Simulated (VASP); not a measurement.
The system is CoO.

```xyz
4
Lattice="2.5705 0.0000 2.5705 0.0000 2.5705 2.5705 0.0000 0.0000 5.1411" Properties=species:S:1:pos:R:3 pbc="T T T"
Co    0.0000    0.0000    0.0000
Co    0.0000    0.0000    2.5705
O     1.2853    1.2853    6.4263
O     1.2853    1.2853    3.8558
```

Base run:

| Property | Result |
| --- | --- |
| Program | VASP 6.6.1 |
| Functional | LDA |
| Potentials or basis | VASP PAW LDA potentials, release 64 (Co, O) |
| Cutoff | 600 eV |
| k mesh | 7 × 7 × 7 |
| Occupations | gaussian, width 0.05 eV |
| Spin | collinear spin, ferromagnetic start |
| Starting moments | [3.0, 3.0, 0.0, 0.0] μB |
| Hubbard terms | Co d U = 1.0 eV |

Its results: band gap on the k mesh zero (filled and empty bands overlap); pressure -9.2 GPa; net moment 6.00 μB per cell; site moments Co +2.49; O +0.45 μB.

Task: The run is repeated on the same cell with these changes: spin from collinear spin, ferromagnetic start to collinear spin, antiferromagnetic start; moments at the start from [3.0, 3.0, 0.0, 0.0] to [2.32, -2.32, 0.0, 0.0]. What comes out?

Result: Band gap on the k mesh 0.56 eV; pressure -10.3 GPa; net moment 0.00 μB per cell; site moments Co +2.35, -2.35; O +0.00 μB.

Caveats: the cell stands under tension; an odd mesh through Γ misses points on the zone boundary, where band edges can lie (at least some runs).

Run times: of two timed runs behind this (LDA+U single point; inputs of 4 atoms), the shorter took 62 s of wall time and the longer 1.9 min, on one MPI rank of Intel Xeon (Emerald Rapids) or Intel Xeon 8481C. Launch command: `mpirun -np 1 vasp_std > vasp.out`. The hosts were shared, so the times are rough.
